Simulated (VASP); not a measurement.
Here is a VASP 6.6.1 calculation.

Contents of INCAR:

```
ALGO = Normal ; EDIFF = 1E-6
ENCUT = 520 ; GGA = PS
ISIF = 2 ; ISMEAR = 0
ISPIN = 2 ; LASPH = True
LCHARG = False ; LMAXMIX = 4
LORBIT = 11 ; LREAL = False
LWAVE = False ; MAGMOM = 0.438 0
NBANDS = 20 ; NELM = 150
NUPDOWN = 0.4375 ; PREC = Accurate
SIGMA = 0.15
```

Contents of KPOINTS:

```
k-points
0
Gamma
  16 16 16
```

File POSCAR:

```
MnS
1.0
    0.0000000000      2.6540935901      2.6540935901
    2.6540935901      0.0000000000      2.6540935901
    2.6540935901      2.6540935901      0.0000000000
Mn S
1 1
Direct
    0.0000000000      0.0000000000      0.0000000000
    0.7500000000      0.7500000000      0.7500000000
```

Potentials or basis: VASP PAW PBE potentials, release 64 (Mn_pv, S).

The run is started by

```console
$ cat potpaw_PBE.64/Mn_pv/POTCAR potpaw_PBE.64/S/POTCAR > POTCAR
$ mpirun -np 1 vasp_std > vasp.out
```

Question: What does it give for the pressure?

Answer: -20.4 GPa.

Caveat: the cell stands under tension; the PAW data sets were made with another functional, which shifts forces and pressure a little; the total moment is fixed, so each spin has its own Fermi level and the state may be an excited one; a cell with one magnetic atom can't hold antiferromagnetic order, which such compounds often take.

Run time: the PBEsol single point behind this (2 atoms in its input) took 2.7 min of wall time on one MPI rank of Intel Xeon Platinum 8259CL (Skylake/Cascade Lake). The host was shared, so the time is rough.
